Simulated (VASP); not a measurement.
# AlCo (rocksalt type) (Fm-3m) in VASP: notebook, part 2 of 2

VASP 6.6.1. Earlier steps stand in the parts before.

## 4. Single point, r2SCAN (12.48 Å³/atom)

This run uses another cell than the first one, of 12.48 Å³/atom.

The input, POSCAR:

```
AlCo
1.0
    0.0000000000      2.3198446306      2.3198446306
    2.3198446306      0.0000000000      2.3198446306
    2.3198446306      2.3198446306      0.0000000000
Co Al
1 1
Direct
    0.0000000000      0.0000000000      0.0000000000
    0.5000000000      0.5000000000      0.5000000000
```

The input, INCAR.step1:

```
PREC = Accurate
ENCUT = 520
ISMEAR = -1
SIGMA = 0.08
LREAL = False
LASPH = True
NELM = 100
NBANDS = 13
GGA = PE
ALGO = Normal
EDIFF = 1E-4
LWAVE = True
LCHARG = False
```

The input, INCAR.step2:

```
PREC = Accurate
ENCUT = 520
EDIFF = 1E-6
ISMEAR = -1
SIGMA = 0.08
LREAL = False
LASPH = True
NELM = 100
ALGO = Normal
ISIF = 2
LWAVE = False
LCHARG = True
METAGGA = R2SCAN
LMIXTAU = True
LELF = True
LVHAR = True
NBANDS = 13
ISTART = 1
```

The input, KPOINTS:

```
regular mesh
0
Gamma
  15 15 15
```

Potentials or basis: VASP PAW PBE potentials, release 64 (Co, Al).

Command:

```bash
$ cat potpaw_PBE.64/Co/POTCAR potpaw_PBE.64/Al/POTCAR > POTCAR
$ cp INCAR.step1 INCAR
$ mpirun -np 1 vasp_std > vasp.out
$ cp INCAR.step2 INCAR
$ mpirun -np 1 vasp_std > vasp.out
```

OUTCAR:

```text
PREC = Accurate
   ENCUT = 520
   EDIFF = 1E-6
   ISMEAR = -1
   LREAL = False
   LASPH = True
   NELM = 100
   ISIF = 2
   METAGGA = R2SCAN
   ISTART = 1

 ion  position               nearest neighbor table
   1  0.000  0.000  0.000-   2 2.32   2 2.32   2 2.32   2 2.32   2 2.32   2 2.32
   2  0.500  0.500  0.500-   1 2.32   1 2.32   1 2.32   1 2.32   1 2.32   1 2.32

  LATTYP: Found a face centered cubic cell.
 ALAT       =     4.6396892612

  Lattice vectors:

 A1 = (   0.0000000000,   2.3198446306,   2.3198446306)
 A2 = (   2.3198446306,   0.0000000000,   2.3198446306)
 A3 = (   2.3198446306,   2.3198446306,   0.0000000000)

Analysis of symmetry for initial positions (statically):
=====================================================================
 Subroutine PRICEL returns:
 Original cell was already a primitive cell.

 Routine SETGRP: Setting up the symmetry group for a
 face centered cubic supercell.

 Subroutine GETGRP returns: Found 48 space group operations
 (whereof 48 operations were pure point group operations)
 out of a pool of 48 trial point group operations.

The static configuration has the point symmetry O_h .

Analysis of symmetry for dynamics (positions and initial velocities):
=====================================================================
 Subroutine PRICEL returns:
 Original cell was already a primitive cell.

 Routine SETGRP: Setting up the symmetry group for a
 face centered cubic supercell.

 Subroutine GETGRP returns: Found 48 space group operations
 (whereof 48 operations were pure point group operations)
 out of a pool of 48 trial point group operations.

The dynamic configuration has the point symmetry O_h .

 Subroutine INISYM returns: Found 48 space group operations
 (whereof 48 operations are pure point group operations),
 and found     1 'primitive' translations

----------------------------------------------------------------------------------------

                                     Primitive cell

  volume of cell :      24.9693

  direct lattice vectors                    reciprocal lattice vectors
     0.000000000  2.319844631  2.319844631    -0.215531675  0.215531675  0.215531675
     2.319844631  0.000000000  2.319844631     0.215531675 -0.215531675  0.215531675
     2.319844631  2.319844631  0.000000000     0.215531675  0.215531675 -0.215531675

  length of vectors
     3.280755739  3.280755739  3.280755739     0.373311813  0.373311813  0.373311813

  position of ions in fractional coordinates (direct lattice)
     0.000000000  0.000000000  0.000000000
     0.500000000  0.500000000  0.500000000

  ion indices of the primitive-cell ions
   primitive index   ion index
                 1           1
                 2           2

----------------------------------------------------------------------------------------

 KPOINTS: regular mesh

Automatic generation of k-mesh.
 Grid dimensions read from file:
 generate k-points for:   15   15   15

 Generating k-lattice:

  Cartesian coordinates                     Fractional coordinates (reciprocal lattice)
[... 39 lines left out ...]
  0.133333  0.133333  0.000000      6.000000
  0.200000  0.133333  0.000000     24.000000
 [... further k-points ...]
   k-points           NKPTS =    120   k-points in BZ     NKDIM =    120   number of bands    NBANDS=     13
   number of dos      NEDOS =    301   number of ions     NIONS =      2
   total plane-waves  NPLWV =  13824
   dimension x,y,z NGX =    24 NGY =   24 NGZ =   24
   dimension x,y,z NGXF=    48 NGYF=   48 NGZF=   48
   ions per type =               1   1
   NGX,Y,Z   is equivalent  to a cutoff of  12.16, 12.16, 12.16 a.u.
   NGXF,Y,Z  is equivalent  to a cutoff of  24.32, 24.32, 24.32 a.u.
 SYSTEM =  unknown system
   PREC   = accura    normal or accurate (medium, high low for compatibility)
   ISTART =      1    job   : 0-new  1-cont  2-samecut
   ICHARG =      0    charge: 1-file 2-atom 10-const
   ISPIN  =      1    spin polarized calculation?
   LNONCOLLINEAR =      F non collinear calculations
   LSORBIT =      F    spin-orbit coupling
   LASPH  =      T    aspherical Exc in radial PAW
   ENCUT  =  520.0 eV  38.22 Ry    6.18 a.u.   6.10  6.10  6.10*2*pi/ulx,y,z
   NELM   =    100;   NELMIN=  2; NELMDL=  0     # of ELM steps
   EDIFF  = 0.1E-05   stopping-criterion for ELM
   LREAL  =      F    real-space projection
   EDIFFG = 0.1E-04   stopping-criterion for IOM
   NSW    =      0    number of steps for IOM
   IBRION =     -1    ionic relax: 0-MD 1-quasi-New 2-CG
   NFREE  =      0    steps in history (QN), initial steepest desc. (CG)
   ISIF   =      2    stress and relaxation
   ISYM   =      2    0-nonsym 1-usesym 2-fastsym
   POTIM  = 0.5000    time-step for ionic-motion
   TEBEG  =    0.0;   TEEND  =   0.0 temperature during run
   PSTRESS=    0.0 pullay stress
   NELECT =      12.0000    total number of electrons
   NUPDOWN=      -1.0000    fix difference up-down
   EMIN   =  10.00;   EMAX   =-10.00  energy-range for DOS
   EFERMI =   0.00;   METHOD = LEGACY
   ISMEAR =    -1;   SIGMA  =   0.08  broadening in eV -4-tet -1-fermi 0-gaus
   EFERMI_NEDOS =   21; number of points for ismear=-14 and -15
   IALGO  =     38    algorithm
   IMIX   =      4    mixing-type and parameters
     AMIX     =   0.40;   BMIX     =  1.00
     AMIX_MAG =   1.60;   BMIX_MAG =  1.00
  volume/ion in A,a.u.               =      12.48        84.25
  Fermi-wavevector in a.u.,A,eV,Ry     =   1.282330  2.423252 22.373003  1.644369
  Thomas-Fermi vector in A             =   2.414647
   LORBIT       =      0    0 simple, 1 ext, 2 COOP (PROOUT), +10 PAW based schemes
   METAGGA = R2SCAN    functional components
   LHFCALC =     F    Hartree Fock is set to
   AEXX    =    0.0000 exact exchange contribution
   IVDW    =     0    specifies the selected vdW correction
   LEPSILON=     F    determine dielectric tensor
   LRPA    =     F    only Hartree local field effects (RPA)
 non-spin polarized calculation
  energy-cutoff  :      520.00
  volume of cell :       24.97
 maximum number of plane-waves:       685
   NGX = 13   NGY = 13   NGZ = 13

 number of electron      11.9999991 magnetization

 Free energy of the ion-electron system (eV)
  ---------------------------------------------------
  ext. energy  EPLUGINS =         0.00000000
  ---------------------------------------------------
  free energy    TOTEN  =       -19.07410978 eV

  energy without entropy =      -19.04709201  energy(sigma->0) =      -19.06060090

 E-fermi :   9.4125     XC(G=0): -12.7482

 val. band max:        9.4077964897   @ k =  -0.3333   0.4667   0.2000
 cond. band min:       9.4469104809   @ k =  -0.4000   0.2667   0.0667
 fundamental gap:      0.0391139912
 Fermi energy:         9.4125327561

 k-point     1 :       0.0000    0.0000    0.0000
  band No.  band energies     occupation
      1      -1.5725      2.00000
      2       7.6604      2.00000
      3       7.6604      2.00000
      4       7.6604      2.00000
      5       7.8400      2.00000
      6       7.8400      2.00000
      7      17.9011      0.00000
      8      17.9011      0.00000
      9      17.9011      0.00000
     10      21.5420      0.00000
     11      21.5420      0.00000
     12      21.5420      0.00000
     13      22.0143      0.00000
[... 354 lines left out ...]
  band No.  band energies     occupation
      1      -0.6759      2.00000
      2       7.2800      2.00000
      3       7.4176      2.00000
      4       7.7631      2.00000
      5       7.8803      2.00000
      6       8.0295      2.00000
      7      15.0636      0.00000
      8      15.8263      0.00000
      9      17.9362      0.00000
     10      19.2610      0.00000
     11      19.9530      0.00000
     12      23.5169      0.00000
     13      23.7561      0.00000

 [... further k-points ...]

------------------------ aborting loop because EDIFF is reached ----------------------------------------

  FORCE on cell =-STRESS in cart. coord.  units (eV):
  Direction    XX          YY          ZZ          XY          YZ          ZX
  --------------------------------------------------------------------------------------
  -------------------------------------------------------------------------------------
  Total        1.4084949      1.4084949      1.4084949     -0.0000000     -0.0000000     -0.0000000
  in kB       90.3772577     90.3772577     90.3772577     -0.0000000     -0.0000000     -0.0000000
  external PRESSURE =      90.3772577 kB  Pullay stress =       0.0000000 kB

 VOLUME and BASIS-vectors are now :
 -----------------------------------------------------------------------------
  energy-cutoff  :      520.00
  volume of cell :       24.97
      direct lattice vectors                 reciprocal lattice vectors
     0.000000000  2.319844631  2.319844631    -0.215531675  0.215531675  0.215531675
     2.319844631  0.000000000  2.319844631     0.215531675 -0.215531675  0.215531675
     2.319844631  2.319844631  0.000000000     0.215531675  0.215531675 -0.215531675

 POSITION                                       TOTAL-FORCE (eV/Angst)
 -----------------------------------------------------------------------------------
      0.00000      0.00000      0.00000         0.000000      0.000000     -0.000000
      2.31984      2.31984      2.31984        -0.000000     -0.000000      0.000000
 -----------------------------------------------------------------------------------
    total drift:                                0.000000     -0.000000     -0.000000

  FREE ENERGIE OF THE ION-ELECTRON SYSTEM (eV)
  ---------------------------------------------------
  free  energy   TOTEN  =       -19.0741097811 eV

  energy  without entropy=      -19.0470920140  energy(sigma->0) =      -19.06060090
```

OUTCAR.step1:

```text
PREC = Accurate
   ENCUT = 520
   ISMEAR = -1
   LREAL = False
   LASPH = True
[... 604 lines left out ...]
      0.00000      0.00000      0.00000         0.000000     -0.000000      0.000000
      2.31984      2.31984      2.31984        -0.000000      0.000000     -0.000000
 -----------------------------------------------------------------------------------
    total drift:                                0.000000     -0.000000     -0.000000

  FREE ENERGIE OF THE ION-ELECTRON SYSTEM (eV)
  ---------------------------------------------------
  free  energy   TOTEN  =       -10.2472997700 eV

  energy  without entropy=      -10.2185384413  energy(sigma->0) =      -10.23291911
```

OSZICAR.step1:

```text
N       E                     dE             d eps       ncg     rms          rms(c)
DAV:   1     0.397513775000E+02    0.39751E+02   -0.52428E+03  3120   0.952E+02
DAV:   2    -0.926477007473E+01   -0.49016E+02   -0.45071E+02  3370   0.171E+02
DAV:   3    -0.109966203126E+02   -0.17319E+01   -0.17071E+01  3848   0.376E+01
DAV:   4    -0.110250206997E+02   -0.28400E-01   -0.28390E-01  3724   0.425E+00
DAV:   5    -0.110259332377E+02   -0.91254E-03   -0.91252E-03  3925   0.805E-01    0.926E+00
DAV:   6    -0.126583235720E+02   -0.16324E+01   -0.30794E+01  3705   0.697E+01    0.120E+01
DAV:   7    -0.102531708167E+02    0.24052E+01   -0.13311E+01  3780   0.464E+01    0.114E+00
DAV:   8    -0.102521447481E+02    0.10261E-02   -0.91763E-02  3691   0.233E+00    0.786E-01
DAV:   9    -0.102473624826E+02    0.47823E-02   -0.16957E-02  4185   0.139E+00    0.116E-01
DAV:  10    -0.102472997700E+02    0.62713E-04   -0.43897E-04  3891   0.242E-01
   1 F= -.10247300E+02 E0= -.10232919E+02  d E =-.287613E-01
```

It took 2.3 min on 1 thread of Intel Xeon 8259CL, shared host; peak memory 0.18 GiB.

Results:

| Property | Result |
| --- | --- |
| Free energy | -19.0741 eV |
| Pressure | 9.0 GPa |
| Band gap on the k mesh | zero (bands 6 and 7 overlap by 0.09 eV) |

Levels at points of the mesh, in eV from the Fermi level:
| k point | band 3 | band 4 | band 5 | band 6 | band 7 | band 8 | band 9 | band 10 |
| --- | --- | --- | --- | --- | --- | --- | --- | --- |
| (0.00, 0.00, 0.00) | -1.75 | -1.75 | -1.57 | -1.57 | 8.49 | 8.49 | 8.49 | 12.13 |

Caveat: the cell stands under pressure; the PAW data sets were made with another functional, which shifts forces and pressure a little; the run has no spin polarisation.

## 5. Single point, r2SCAN

This run uses another cell than the first one, of 13.28 Å³/atom.

The input, POSCAR:

```
AlCo
1.0
    0.0000000000      2.3681885747      2.3681885747
    2.3681885747      0.0000000000      2.3681885747
    2.3681885747      2.3681885747      0.0000000000
Co Al
1 1
Direct
    0.0000000000      0.0000000000      0.0000000000
    0.5000000000      0.5000000000      0.5000000000
```

The input, INCAR.step1:

```
SYSTEM = AlCo
PREC = Accurate
ENCUT = 520
ISMEAR = -1
SIGMA = 0.08
LREAL = .False.
LASPH = .True.
NELM = 60
NBANDS = 13
GGA = PE
ALGO = Normal
EDIFF = 1E-4
LWAVE = .True.
LCHARG = .False.
```

The input, INCAR.step2:

```
SYSTEM = AlCo
PREC = Accurate
ENCUT = 520
EDIFF = 1E-7
ISMEAR = -1
SIGMA = 0.08
LREAL = .False.
LASPH = .True.
NELM = 60
ALGO = Normal
ISIF = 2
LWAVE = .False.
LCHARG = .True.
METAGGA = R2SCAN
LMIXTAU = .True.
LELF = .True.
LVHAR = .True.
NBANDS = 13
ISTART = 1
```

The input, KPOINTS:

```
Automatic mesh
0
Gamma
  15 15 15
  0 0 0
```

Command:

```bash
$ cat potpaw_PBE.64/Co/POTCAR potpaw_PBE.64/Al/POTCAR > POTCAR
$ cp INCAR.step1 INCAR
$ mpirun -np 1 vasp_std > vasp.out
$ cp INCAR.step2 INCAR
$ mpirun -np 1 vasp_std > vasp.out
```

Wall time 5.3 min (1 thread of Intel Xeon 8259CL, shared host); peak memory 0.2 GiB.

The run converged. Its results:

```
Free energy            : -19.1156 eV
Pressure               : -0.2 GPa
Band gap on the k mesh : zero (bands 6 and 7 overlap by 0.08 eV)
```

Levels at points of the mesh, in eV from the Fermi level:
```tsv
k point	band 3	band 4	band 5	band 6	band 7	band 8	band 9	band 10
(0.00, 0.00, 0.00)	-1.57	-1.57	-1.42	-1.42	8.02	8.02	8.02	11.78
```

Caveat: the PAW data sets were made with another functional, which shifts forces and pressure a little; the run has no spin polarisation. Spin polarisation is off, so any magnetic state and its effect on volume and gap are missing.

## 6. Summary

| cell | gap on the mesh (eV) | pressure (GPa) |
| --- | --- | --- |
| a = 3.109 Å, angles 60.0°, 2 atoms | none | 46.3 |
| a = 3.209 Å, angles 60.0°, 2 atoms | none | 21.6 |
| a = 3.281 Å, angles 60.0°, 2 atoms | none | 9.0 |
| a = 3.349 Å, angles 60.0°, 2 atoms | none | -0.2 |

Alike in all rows: task single point; level r2SCAN; potentials or basis VASP PAW PBE potentials, release 64 (Co, Al); no spin polarisation; k mesh 15 × 15 × 15; cutoff (eV) 520; smearing fermi-dirac 0.08 eV.

Caveats: the PAW data sets were made with another functional, which shifts forces and pressure a little; the run has no spin polarisation; the cell stands under pressure (at least some runs).

Absolute energies hang on the potentials; compare differences alone.

The gap in the log of VASP goes by the Fermi energy; the results here count the filled bands.